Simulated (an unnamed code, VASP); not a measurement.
**One calculation of Co, two programs**

Contents of INCAR:

```
PREC     = Accurate       # precision mode
ENCUT    = 520            # plane-wave cutoff, eV
EDIFF    = 1E-6           # SCF threshold, eV
ISMEAR   = -1             # smearing method
SIGMA    = 0.05           # smearing width, eV
LREAL    = False          # projectors in reciprocal space
LASPH    = True           # aspherical terms in the spheres
NELM     = 150            # most SCF steps
ALGO     = Normal         # electronic algorithm
ISIF     = 2              # what is computed and relaxed
LWAVE    = False          # write WAVECAR
LCHARG   = False          # write CHGCAR
ISPIN    = 2              # spin polarisation
MAGMOM   = 1.619 1.619    # initial moments
LORBIT   = 11             # projections on sites
LMAXMIX  = 4              # l up to which the mixer works
GGA      = PS             # functional
NBANDS   = 20             # bands
```

Contents of KPOINTS:

```
Automatic mesh
0
Gamma
  15 15 10
```

File POSCAR:

```
Co
1.0
    2.3084265862      0.0000000000      0.0000000000
    0.0000000000      2.3084265862      0.0000000000
    0.0000000000      0.0000000000      3.2635935721
Co
2
Direct
    0.0000000000      0.0000000000      0.0000000000
    0.5000000000      0.5000000000      0.5000000000
```

Input for the unnamed code:

```yaml
crystal:
  lattice:
    - [2.3084265862, 0.0, 0.0]
    - [0.0, 2.3084265862, 0.0]
    - [0.0, 0.0, 3.2635935721]
  atoms:
    - { symbol: Co, position: [0.0, 0.0, 0.0], spin: 1.619 }
    - { symbol: Co, position: [0.5, 0.5, 0.5], spin: 1.619 }
hamiltonian:
  xc: pbesol
  pseudopotentials:
    kind: paw
    paw:
      Co: "pseudopotentials/Co.paw"
basis:
  ecutwfc: 420
  fft_grid_basis: typed
kpoints:
  mp_grid: { grid: [15, 15, 10], shift: [0, 0, 0] }
magnetization:
  spin_polarized: true
scf:
  occupations: { method: fermi_dirac, width: 0.05 }
  lower_state_search: "off"
output:
  stress: true
```

Alike in both runs: task single point; functional PBEsol; k mesh 15 × 15 × 10; occupations fermi-dirac, width 0.05 eV; collinear spin.

```csv
,VASP,unnamed code
version,VASP 6.6.1,unnamed code
potentials or method,"VASP PAW PBE potentials, release 64 (Co)","plane waves (420 eV) with PAW, scalar-relativistic"
plane-wave cutoff (eV),520,420
valence electrons in the cell,18,34
```

|  | VASP | unnamed code | unnamed code less VASP |
| --- | --- | --- | --- |
| net moment per atom (μB) | 1.01 | 0.98 | -0.031 |
| size of the moment on the site where the two differ most (μB) | 1.00 | 1.01 | +0.014 |

VASP's potentials were made for PBE, not for PBEsol, and the unnamed code warns of the same on its side. Site moments also hang on the region over which each program counts them. VASP's potentials hold 18 valence electrons a cell and the unnamed code's 34, so a difference there can come from the potentials and not from the codes.

Time and hardware:

|  | unnamed code | VASP |
| --- | --- | --- |
| wall time | 7.9 s | not given |
| run on | 2 threads | 1 core |
| processor | Arm Neoverse V2 | Intel Xeon Platinum 8259CL (Skylake/Cascade Lake) |
| launch command | `dft run input.yaml --threads 2 --pin off --max-ram 5120MiB --backend cpu --events-out ev --progress --plain --runs-dir out` | `mpirun -np 1 vasp_std > vasp.out` |

Each run was timed once on a shared host, so it is rough. A run may also have computed things that aren't shown. The unnamed code was a development build. These times show the scale of the cost.
